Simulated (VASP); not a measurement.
Here is a VASP 6.6.1 calculation.

File INCAR:

```
  ALGO = Normal
  EDIFF = 1E-7
  EDIFFG = -0.01
  ENCUT = 600
  GGA = PE
  GGA_COMPAT = F
  IBRION = 2
  ISIF = 3
  ISMEAR = 0
  LASPH = T
  LCHARG = F
  LREAL = F
  LWAVE = F
  NELM = 120
  NELMIN = 4
  NSW = 100
  PREC = Accurate
  SIGMA = 0.1
```

File KPOINTS:

```
k-points
0
Gamma
  12 12 12
```

POSCAR

```
Be3ZnO
1.0
    2.4953619038      1.4406978669      2.5652983482
   -2.4953619038      1.4406978669      2.5652983482
    0.0000000000     -2.8813957338      2.5652983482
Be Zn O
3 1 1
Direct
    0.3993343581      0.3993343581      0.9363936735
    0.9363936735      0.3993343581      0.3993343581
    0.3993343581      0.9363936735      0.3993343581
    0.9768507784      0.9768507784      0.9768507784
    0.5894868318      0.5894868318      0.5894868318
```

Potentials or basis: VASP PAW PBE potentials, release 64 (Be, Zn, O).

Run with:

```sh
$ cat potpaw_PBE.64/Be/POTCAR potpaw_PBE.64/Zn/POTCAR potpaw_PBE.64/O/POTCAR > POTCAR
$ mpirun -np 1 vasp_std > vasp.out
```

Problem. Predict the band gap on the k mesh.

Solution. Zero (bands 12 and 13 overlap by 2.86 eV).

Problem. Predict the space group after relaxing (to 0.1 Å).

Solution. R3m (No. 160).

Step by step:
```
step  energy change (eV)  largest force (eV/Å)  pressure (GPa)  volume (Å³)
   1              0.0000                0.0421            0.30        55.33
   2             -0.0002                0.0237           -0.14        55.50
   3             -0.0002                0.0224            0.01        55.45
   4             -0.0002                0.0222            0.00        55.45
   5             -0.0002                0.0166           -0.02        55.46
   6             -0.0003                0.0029           -0.03        55.49
```

Run time: the PBE cell relaxation behind this (5 atoms in its input) took 9 min of wall time on one MPI rank of virtual AMD Turin. The host was shared with other jobs, which can slow a run.
